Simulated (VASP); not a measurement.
A run of VASP 6.6.1 is set up as follows.

The input INCAR:

```
PREC = Accurate
ENCUT = 520
EDIFF = 1E-6
ISMEAR = -1
SIGMA = 0.05
LREAL = Auto
LASPH = True
NELM = 80
ALGO = Normal
ISIF = 2
LWAVE = False
LCHARG = False
GGA = CA
NBANDS = 82
```

KPOINTS

```
Automatic mesh
0
Gamma
  2 2 1
```

The input POSCAR:

```
LiCu2F6
1.0
    2.5156770000     -4.5135530000      0.0000000000
    2.5156770000      4.5135530000      0.0000000000
   -0.1218750000      0.0000000000      8.9199280000
Li Cu F
2 4 12
Direct
    0.9764330215     -0.2806475977      0.7152524101
    0.0175656026      0.9853397708      0.2222439464
    0.6371763114      0.3040684472      0.4707100775
    0.6470072896      0.3273699662      1.0216898612
    0.3249836856      0.6743093720      0.0262446065
    0.3772052949      0.6925887633      0.4853850838
    0.9682283487      0.6758644394      0.4004628737
    1.0135704622      0.6023644788      0.9006799158
    0.6256329645      0.6537925984      0.1142273794
    0.3967243529      0.4132301965      0.3412023057
    0.7072598856      1.0356264740      0.3662697726
    0.6044903745      0.9648051863      0.8946933204
    0.2805660679     -0.0090505600      0.1341154323
    0.4255304407     -0.0127495573      0.5983456369
    0.6511493913      0.5859900811      0.6132784928
    0.3713860842      0.3367792013      0.8977650941
   -0.0097682051      0.4233717182      0.1484541131
    0.0129542846      0.4433469265      0.5998478911
```

Potentials or basis: VASP PAW LDA potentials, release 64 (Li_sv, Cu, F).

Run with:

```console
$ cat potpaw_LDA.64/Li_sv/POTCAR potpaw_LDA.64/Cu/POTCAR potpaw_LDA.64/F/POTCAR > POTCAR
$ mpirun -np 1 vasp_std > vasp.out
```

(1) What does it give for the largest force?

(2) Predict the band gap on the k mesh.

## Answers

(1) 3.380 eV/Å.

(2) 0.02 eV.

Caveat: the k points lie up to 0.71 Å⁻¹ apart; the atoms stand as in a frame of molecular dynamics; forces of over 1 eV/Å act on the atoms, so gaps and moduli don't describe the material at rest.

Run time: the LDA single point behind this (18 atoms in its input) took 2.6 min of wall time on one MPI rank of Intel Xeon 8481C. The host was shared with other jobs.
